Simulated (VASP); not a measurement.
Write the native input for VASP 6.6.1 that does the following.

| Quantity | Value |
| --- | --- |
| Task | single point |
| Functional | PBE |
| Dispersion | D3(BJ) |
| Potentials or basis | VASP PAW PBE potentials, release 64 (La, Se, Cl) |
| Cutoff | 400 eV |
| k mesh | 6 × 6 × 1 |
| Occupations | gaussian, width 0.02 eV |
| Spin | no spin polarisation |
| Dipole correction | yes |
| Further INCAR settings | ALGO = Normal; EDIFF = 1e-06; NBANDS = 19; NELMDL = -8 |

The structure of LaSeCl lies in POSCAR:

```
LaSeCl
1.0
    4.3948335652      0.0000000000      0.0000000000
   -2.1974167826      3.8060375128      0.0000000000
    0.0000000000      0.0000000000     32.0000000000
La Se Cl
1 1 1
Direct
    0.0000000000      0.0000000000      0.5022443612
    0.3333333333      0.6666666667      0.5451382751
    0.6666666667      0.3333333333      0.4526173637
```

The input as run:

INCAR

```
PREC = Accurate
ENCUT = 400
EDIFF = 1E-6
ISMEAR = 0
SIGMA = 0.02
LREAL = F
LASPH = T
NELM = 200
ALGO = Normal
ISIF = 2
LWAVE = F
LCHARG = T
LDIPOL = T
IDIPOL = 3
DIPOL = 0.5 0.5 0.500
GGA = PE
IVDW = 12
LELF = T
LVHAR = T
LVACPOTAV = T
NBANDS = 19
GGA_COMPAT = F
LMAXMIX = 6
NELMDL = -8
```

KPOINTS

```
Automatic mesh
0
Gamma
  6 6 1
```

Potentials or basis: VASP PAW PBE potentials, release 64 (La, Se, Cl).

Run with:

```console
$ cat potpaw_PBE.64/La/POTCAR potpaw_PBE.64/Se/POTCAR potpaw_PBE.64/Cl/POTCAR > POTCAR
$ mpirun -np 1 vasp_std > vasp.out
```

It gave:

The largest force is 0.003 eV/Å and the band gap on the k mesh is 3.22 eV (least direct gap 3.25 eV). The dispersion energy per atom is -0.176 eV.

Caveat: spin-orbit coupling is left out, which moves the levels of the heavy elements.

Wall time 2.6 min on 1 thread of Intel Xeon 8481C, on a shared host, peak memory 0.5 GiB.
